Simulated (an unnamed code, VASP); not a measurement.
# CaSi: VASP beside the unnamed code

```
Ca Si
1.0
     3.95102    0.00000    0.00000
    -1.97551    3.42168    0.00000
     0.00000    0.00000    4.70597
Ca Si
1 1
Direct
  0.00000 0.00000 0.00000
  0.33333 0.66667 0.50000
```

Alike in both runs: task relaxation of cell and atoms; functional PBE; k mesh 6 × 6 × 4; occupations gaussian, width 0.1 eV; no spin polarisation.

```csv
,VASP,unnamed code
version,VASP 6.6.1,unnamed code
potentials or method,"VASP PAW PBE potentials, release 64 (Ca_sv, Si)","scalar-relativistic, plane waves, PAW"
plane-wave cutoff (eV),500,420
valence electrons in the cell,14,14
```

The unnamed code gave:

| Quantity | Value |
| --- | --- |
| gap on the k mesh at the Fermi level, each at its own relaxed structure (eV) | none |
| relaxed volume (Å³/atom) | 25.16 |
| relaxed length of the cell vector where the two differ most in proportion (Å) | 4.564 |

Problem. Estimate VASP's values.

Solution. gap on the k mesh at the Fermi level, each at its own relaxed structure (eV): none; relaxed volume (Å³/atom): 25.07; relaxed length of the cell vector where the two differ most in proportion (Å): 4.583.

A gap of «none» marks a metal or a gap that the smearing closes.

Noted on VASP's run: the volume moved by over 15 %.

Time and hardware:

|  | VASP | unnamed code |
| --- | --- | --- |
| wall time | not given | 7 s |
| run on | 1 core | 1 thread |
| processor | Intel Xeon 8481C | Intel Xeon Platinum 8259CL (Skylake/Cascade Lake) |
| launch command | `mpirun -np 1 vasp_std > vasp.out` | `dft run input.yaml --threads 1 --pin off --max-ram 2560MiB --backend cpu --events-out ev --progress --plain --runs-dir out` |

Each time is that of a single run on a shared host, so it is rough. The unnamed code's time covers its whole relaxation, of 4 steps. The unnamed code was a development build. These times show the scale of the cost.
